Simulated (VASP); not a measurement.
# AcSb in VASP: further runs, part 2 of 2

VASP 6.6.1.

### 5 Single point, PBEsol

This run uses another cell than the first one, of 33.10 Å³/atom.

INCAR reads:

```
SYSTEM = AcSb
PREC = Accurate
ENCUT = 500
EDIFF = 1E-6
ISMEAR = 0
SIGMA = 0.05
LREAL = .FALSE.
LASPH = .TRUE.
NELM = 200
ALGO = Normal
ISIF = 2
LWAVE = .FALSE.
LCHARG = .FALSE.
GGA = PS
NBANDS = 15
GGA_COMPAT = .FALSE.
LMAXMIX = 6
```

KPOINTS reads:

```
regular mesh
0
G
  8 8 8
  0 0 0
```

POSCAR reads:

```
AcSb
1.0
    4.0721016772      0.0000000000      0.0000000000
    0.0000000000      4.0317838388      0.0000000000
    0.0000000000      0.0000000000      4.0317838388
Ac Sb
1 1
Direct
    0.0000000000      0.0000000000      0.0000000000
    0.5000000000      0.5000000000      0.5000000000
```

Potentials or basis: VASP PAW PBE potentials, release 64 (Ac, Sb).

Run with:

```bash
> cat potpaw_PBE.64/Ac/POTCAR potpaw_PBE.64/Sb/POTCAR > POTCAR
> mpirun -np 1 vasp_std > vasp.out
```

OUTCAR:

```text
SYSTEM = AcSb
   PREC = Accurate
   ENCUT = 500
   EDIFF = 1E-6
   ISMEAR = 0
   LREAL = .FALSE.
   LASPH = .TRUE.
   NELM = 200
   ISIF = 2
   GGA = PS

 ion  position               nearest neighbor table
   1  0.000  0.000  0.000-   2 3.50   2 3.50   2 3.50   2 3.50   2 3.50   2 3.50   2 3.50   2 3.50

   2  0.500  0.500  0.500-   1 3.50   1 3.50   1 3.50   1 3.50   1 3.50   1 3.50   1 3.50   1 3.50

  LATTYP: Found a simple tetragonal cell.
 ALAT       =     4.0317838388
 C/A-ratio  =     1.0100000000

  Lattice vectors:

 A1 = (   0.0000000000,   4.0317838388,   0.0000000000)
 A2 = (   0.0000000000,   0.0000000000,   4.0317838388)
 A3 = (   4.0721016772,   0.0000000000,   0.0000000000)

Analysis of symmetry for initial positions (statically):
=====================================================================
 Subroutine PRICEL returns:
 Original cell was already a primitive cell.

 Routine SETGRP: Setting up the symmetry group for a
 simple tetragonal supercell.

 Subroutine GETGRP returns: Found 16 space group operations
 (whereof 16 operations were pure point group operations)
 out of a pool of 16 trial point group operations.

[... 178 lines left out ...]
      7       6.6559      2.00000
      8       7.5661      0.00000
      9       7.6660      0.00000
     10       7.6660      0.00000
     11       9.9988      0.00000
     12      11.6187      0.00000
     13      11.6226      0.00000
     14      11.7161      0.00000
[... 401 lines left out ...]
      2      -8.2488      2.00000
      3      -8.0936      2.00000
      4      -7.4588      2.00000
      5      -1.1457      2.00000
      6       4.8025      2.00000
      7       5.5609      2.00000
      8       7.3456      1.38115
      9       7.6468      0.00000
     10       9.7254      0.00000
     11      10.0335      0.00000
     12      10.3218      0.00000
     13      10.8925      0.00000
     14      11.4951      0.00000
     15      12.4490      0.00000

 [... further k-points ...]

------------------------ aborting loop because EDIFF is reached ----------------------------------------

  FORCE on cell =-STRESS in cart. coord.  units (eV):
  Direction    XX          YY          ZZ          XY          YZ          ZX
  --------------------------------------------------------------------------------------
  -------------------------------------------------------------------------------------
  Total       -0.2694245     -0.1639322     -0.1639322      0.0000000      0.0000000      0.0000000
  in kB       -6.5213048     -3.9679099     -3.9679099      0.0000000      0.0000000      0.0000000
  external PRESSURE =      -4.8190415 kB  Pullay stress =       0.0000000 kB

 VOLUME and BASIS-vectors are now :
 -----------------------------------------------------------------------------
  energy-cutoff  :      500.00
  volume of cell :       66.19
      direct lattice vectors                 reciprocal lattice vectors
     4.072101677  0.000000000  0.000000000     0.245573436  0.000000000  0.000000000
     0.000000000  4.031783839  0.000000000     0.000000000  0.248029170  0.000000000
     0.000000000  0.000000000  4.031783839     0.000000000  0.000000000  0.248029170

 POSITION                                       TOTAL-FORCE (eV/Angst)
 -----------------------------------------------------------------------------------
      0.00000      0.00000      0.00000         0.000000      0.000000      0.000000
      2.03605      2.01589      2.01589         0.000000      0.000000      0.000000
 -----------------------------------------------------------------------------------
    total drift:                               -0.000000     -0.000000     -0.000000

  FREE ENERGIE OF THE ION-ELECTRON SYSTEM (eV)
  ---------------------------------------------------
  free  energy   TOTEN  =       -11.0259195022 eV

  energy  without entropy=      -11.0246233644  energy(sigma->0) =      -11.02527143
```

OSZICAR:

```text
N       E                     dE             d eps       ncg     rms          rms(c)
DAV:   1     0.113747051961E+03    0.11375E+03   -0.56499E+03  2250   0.894E+02
DAV:   2     0.149994525606E+00   -0.11360E+03   -0.10841E+03  2394   0.217E+02
DAV:   3    -0.104270363671E+02   -0.10577E+02   -0.99634E+01  3390   0.689E+01
DAV:   4    -0.112106459560E+02   -0.78361E+00   -0.78045E+00  4052   0.181E+01
DAV:   5    -0.112191831802E+02   -0.85372E-02   -0.85340E-02  3292   0.161E+00    0.122E+01
DAV:   6    -0.110443816568E+02    0.17480E+00   -0.31597E-01  3019   0.241E+00    0.778E+00
DAV:   7    -0.110299646703E+02    0.14417E-01   -0.18087E-01  3847   0.220E+00    0.145E+00
DAV:   8    -0.110258103498E+02    0.41543E-02   -0.24084E-02  3072   0.748E-01    0.142E-01
DAV:   9    -0.110259054690E+02   -0.95119E-04   -0.15157E-03  3193   0.297E-01    0.498E-02
DAV:  10    -0.110259187692E+02   -0.13300E-04   -0.92949E-05  3750   0.683E-02    0.227E-02
DAV:  11    -0.110259202697E+02   -0.15005E-05   -0.27004E-06  3232   0.113E-02    0.922E-03
DAV:  12    -0.110259195022E+02    0.76745E-06   -0.36779E-07  2378   0.517E-03
   1 F= -.11025920E+02 E0= -.11025271E+02  d E =-.129614E-02
```

Wall time 29 s (1 thread of Intel Xeon Platinum 8559C (Emerald Rapids), shared host); peak memory 0.24 GiB.

What came out:

```
Free energy            : -11.0259 eV
Pressure               : -0.5 GPa
Band gap on the k mesh : zero (bands 8 and 9 overlap by 0.47 eV)
```

Levels at points of the mesh, in eV from the Fermi level:
| k point | band 4 | band 5 | band 6 | band 7 | band 8 | band 9 | band 10 | band 11 | band 12 | band 13 |
| --- | --- | --- | --- | --- | --- | --- | --- | --- | --- | --- |
| (0.00, 0.00, 0.00) | -14.96 | -9.75 | -0.72 | -0.71 | 0.20 | 0.30 | 0.30 | 2.64 | 4.26 | 4.26 |
| (0.50, 0.00, 0.00) | -14.88 | -8.16 | -4.44 | -0.76 | -0.76 | 0.07 | 2.63 | 3.94 | 4.37 | 4.37 |
| (0.00, 0.50, 0.00) | -14.87 | -8.13 | -4.43 | -0.88 | -0.74 | 0.11 | 2.62 | 3.98 | 4.33 | 4.38 |
| (0.50, 0.50, 0.00) | -14.81 | -8.58 | -1.93 | -1.87 | -0.63 | 0.66 | 2.13 | 2.18 | 2.67 | 4.15 |
| (0.00, 0.50, 0.50) | -14.83 | -8.54 | -1.91 | -1.91 | -0.58 | 0.57 | 2.04 | 2.04 | 2.54 | 4.18 |
| (0.50, 0.50, 0.50) | -15.41 | -7.66 | -3.61 | -3.61 | -3.60 | 3.96 | 4.02 | 4.02 | 5.60 | 5.60 |

Caveat: the PAW data sets were made with another functional, which shifts forces and pressure a little; spin-orbit coupling is left out, which moves the levels of the heavy elements.

### 6 Overview

| cell | gap on the mesh (eV) | pressure (GPa) |
| --- | --- | --- |
| a = 4.058 Å, 2 atoms, atomic positions A | none | -1.0 |
| a = 4.085 Å, 2 atoms, atomic positions A | none | -2.0 |
| a = 4.032 Å, 2 atoms, atomic positions B | none | 0.3 |
| a = 4.072, b = 4.032, c = 4.032 Å, 2 atoms, atomic positions A | none | -0.5 |

Alike in all rows: task single point; level PBEsol; potentials or basis VASP PAW PBE potentials, release 64 (Ac, Sb); no spin polarisation; k mesh 8 × 8 × 8; cutoff (eV) 500; smearing gaussian 0.05 eV.

Caveats: the PAW data sets were made with another functional, which shifts forces and pressure a little; spin-orbit coupling is left out, which moves the levels of the heavy elements.

Absolute energies hang on the potentials; compare differences alone.
